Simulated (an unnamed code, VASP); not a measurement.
# Two plane-wave programs on Ga3Se

```xyz
4
Lattice="4.1939 0.0000 0.0000 0.0000 4.1939 0.0000 0.0000 0.0000 4.3236" Properties=species:S:1:pos:R:3 pbc="T T T"
Ga    0.0000    2.0970    2.1618
Ga    2.0970    0.0000    2.1618
Ga    2.0970    2.0970    0.0000
Se    0.0000    0.0000    0.0000
```

Change from the starting cell: strain -0.030 along x and y, +0.000 along z, atoms carried along.

Alike in both runs: task single point; functional PBE; dispersion D3(BJ); k mesh 12 × 12 × 12; occupations gaussian, width 0.15 eV; no spin polarisation.

|  | VASP | unnamed code |
| --- | --- | --- |
| version | VASP 6.6.1 | unnamed code |
| potentials or method | VASP PAW PBE potentials, release 64 (Ga_d, Se) | scalar-relativistic, plane waves, PAW |
| plane-wave cutoff (eV) | 520 | 420 |
| valence electrons in the cell | 45 | 55 |

```tsv
	VASP	unnamed code	unnamed code less VASP
gap on the k mesh at the Fermi level (eV)	none	none	-
pressure (GPa)	3.4	3.3	-0.11
traceless stress, the component that is largest in VASP (GPa)	-0.14	-0.13	+0.005
```

A gap of «none» marks a metal or a gap that the smearing closes. VASP's potentials hold 45 valence electrons a cell and the unnamed code's 55, so a difference there can come from the potentials and not from the codes.

Cost of the runs:

- unnamed code: 6 s of wall time on 2 threads of an Intel Xeon 6975P-C (Granite Rapids), started by `dft run input.yaml --threads 2 --pin off --max-ram 5120MiB --backend cpu --events-out ev --progress --plain --runs-dir out`.

Each run was timed once on a host shared with other jobs, which can slow it. A time includes anything else that the run computed. The unnamed code was a development build.
